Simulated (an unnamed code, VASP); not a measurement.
## One calculation of ZnS7, two programs

```
Zn S
1.0
     3.90000    0.00000    0.00000
     0.00000    3.90000    0.00000
     0.00000    0.00000   11.78000
Zn S
1 7
Direct
  0.00000 0.68400 0.00000
  0.89600 0.49400 0.27930
  0.25900 0.68200 0.38960
  0.78600 0.88800 0.16890
  0.10400 0.49400 0.72070
  0.74100 0.68200 0.61040
  0.21400 0.88800 0.83110
  0.00000 0.00000 0.50000
```

Alike in both runs: task relaxation of cell and atoms; functional PBE; k mesh 4 × 4 × 2; occupations gaussian, width 0.2 eV; no spin polarisation.

|  | VASP | unnamed code |
| --- | --- | --- |
| version | VASP 6.6.1 | unnamed code |
| potentials or method | VASP PAW PBE potentials, release 64 (Zn, S) | scalar-relativistic, plane waves, PAW |
| plane-wave cutoff (eV) | 600 | 420 |
| valence electrons in the cell | 54 | 54 |

The unnamed code gave:

```
gap on the k mesh at the Fermi level, each at its own relaxed structure (eV)  : 1.47
relaxed volume (Å³/atom)                                                      : 28.79
relaxed length of the cell vector where the two differ most in proportion (Å) : 4.634
```

Task: What did VASP give for the same quantities?

Result: gap on the k mesh at the Fermi level, each at its own relaxed structure (eV): 1.86; relaxed volume (Å³/atom): 34.32; relaxed length of the cell vector where the two differ most in proportion (Å): 5.232.

One of these differences is far larger than is usual between the two programs; its cause wasn't traced.

Noted on VASP's run: the volume moved by over 15 %.

Run times:

|  | VASP | unnamed code |
| --- | --- | --- |
| wall time | not given | 104 s |
| run on | 1 core | 1 thread |
| processor | Intel Xeon Platinum 8259CL (Skylake/Cascade Lake) | Arm Neoverse V2 |
| launch command | `mpirun -np 1 vasp_std > vasp.out` | `dft run input.yaml --threads 1 --pin off --max-ram 2560MiB --backend cpu --events-out ev --progress --plain --runs-dir out` |

Each time is that of a single run on a host shared with other jobs, which can slow it. The unnamed code's time covers its whole relaxation, of 10 steps. The unnamed code was a development build.
